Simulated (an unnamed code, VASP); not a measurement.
## InGa3P4 in VASP and in the unnamed code

```
In Ga P
1.0
     3.73009    0.00000    0.00000
     0.00000    3.73009    0.00000
     0.00000    0.00000   10.52420
In Ga P
1 3 4
Cartesian
  1.8650 1.8650 5.2621
  0.0000 0.0000 7.9498
  0.0000 0.0000 2.5744
  1.8650 1.8650 0.0000
  0.0000 0.0000 5.2621
  1.8650 1.8650 2.4955
  0.0000 0.0000 0.0000
  1.8650 1.8650 8.0288
```

Alike in both runs: functional PBE; k mesh 10 × 10 × 4; occupations gaussian, width 0.1 eV; no spin polarisation.

The unnamed code relaxed the structure, and its values are those at the end. VASP's run is a single point on that final structure, the one shown.

|  | VASP | unnamed code |
| --- | --- | --- |
| version | VASP 6.6.1 | unnamed code |
| potentials or method | VASP PAW PBE potentials, release 64 (In_d, Ga_d, P) | scalar-relativistic, plane waves, PAW |
| plane-wave cutoff (eV) | 520 | 420 |
| valence electrons in the cell | 72 | 72 |

The unnamed code gave:

| Property | Result |
| --- | --- |
| gap on the k mesh at the Fermi level (eV) | none |
| pressure (GPa) | 0.0 |

**Question.** What did VASP give for the same quantities?

**Answer.** gap on the k mesh at the Fermi level (eV): none; pressure (GPa): 0.3.

A gap of «none» marks a metal or a gap that the smearing closes.

Time and hardware:

|  | VASP | unnamed code |
| --- | --- | --- |
| wall time | not given | 7.0 min |
| run on | 1 core | 1 thread |
| processor | virtual AMD Turin | Intel Xeon at 2.5 GHz (Skylake/Cascade Lake) |
| launch command | `mpirun -np 1 vasp_std > vasp.out` | `dft run input.yaml --threads 1 --pin off --max-ram 2560MiB --backend cpu --events-out ev --progress --plain --runs-dir out` |

Each run was timed once on a host shared with other jobs, which can slow it. The unnamed code's time covers its whole relaxation, of 6 steps. The unnamed code was a development build.
